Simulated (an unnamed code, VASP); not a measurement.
One calculation of CaO, two programs

The input POSCAR:

```
CaO
1.0
    0.0000000000      2.4065000000      2.4065000000
    2.4065000000      0.0000000000      2.4065000000
    2.4065000000      2.4065000000      0.0000000000
Ca O
1 1
Direct
    0.0000000000      0.0000000000      0.0000000000
    0.5000000000      0.5000000000      0.5000000000
```

INCAR.step1

```
SYSTEM = CaO
PREC = Accurate
ENCUT = 1480
ISMEAR = 0
SIGMA = 0.05
LREAL = .False.
LASPH = .True.
NELM = 120
NBANDS = 15
GGA = PE
ALGO = Normal
EDIFF = 1E-5
LWAVE = .True.
LCHARG = .False.
GGA_COMPAT = .False.
```

The input INCAR.step2:

```
SYSTEM = CaO
PREC = Accurate
ENCUT = 1480
EDIFF = 1E-6
ISMEAR = 0
SIGMA = 0.05
LREAL = .False.
LASPH = .True.
NELM = 120
ALGO = Normal
ISIF = 2
LWAVE = .False.
LCHARG = .True.
METAGGA = R2SCAN
LMIXTAU = .True.
LELF = .True.
LVHAR = .True.
NBANDS = 15
ISTART = 1
GGA_COMPAT = .False.
```

KPOINTS

```
Automatic mesh
0
Gamma
  10 10 10
  0 0 0
```

Input for the unnamed code:

```yaml
crystal:
  lattice:
    - [0.0, 2.4065, 2.4065]
    - [2.4065, 0.0, 2.4065]
    - [2.4065, 2.4065, 0.0]
  atoms:
    - { symbol: Ca, position: [0.0, 0.0, 0.0] }
    - { symbol: O, position: [0.5, 0.5, 0.5] }
basis:
  ecutwfc: 500
  fft_grid_basis: typed
kpoints:
  mp_grid: { grid: [10, 10, 10] }
hamiltonian:
  xc: r2scan
scf:
  occupations: { method: gaussian, width: 0.05 }
output:
  forces: true
  stress: true
  eigenvalues: true
  bader: true
  write_density: true
  volumetric_format: npy
  elf: true
```

Alike in both runs: task single point; functional r2SCAN; k mesh 10 × 10 × 10; occupations gaussian, width 0.05 eV; no spin polarisation.

|  | VASP | unnamed code |
| --- | --- | --- |
| version | VASP 6.6.1 | unnamed code |
| potentials or method | VASP PAW PBE potentials, release 64 (Ca_sv, O_h) | scalar-relativistic, plane waves, PAW |
| plane-wave cutoff (eV) | 1480 | 500 |
| valence electrons in the cell | 16 | 16 |

|  | VASP | unnamed code | unnamed code less VASP |
| --- | --- | --- | --- |
| gap on the k mesh at the Fermi level (eV) | 4.19 | 4.20 | +0.006 |
| pressure (GPa) | -0.4 | -1.3 | -0.94 |

VASP's potentials were made for PBE, not for r2SCAN.

Run times:

|  | unnamed code | VASP |
| --- | --- | --- |
| wall time | 8.5 s | not given |
| run on | 1 thread | 1 core |
| processor | Arm Neoverse V2 | AMD EPYC 7R43 (Zen 3) |
| launch command | `dft run input.yaml --threads 1 --pin off --max-ram 2560MiB --backend cpu --events-out ev --progress --plain --runs-dir out` | `mpirun -np 1 vasp_std > vasp.out` |

Each time is that of a single run on a host shared with other jobs, which can slow it. A run may also have computed things that aren't shown. The unnamed code was a development build.
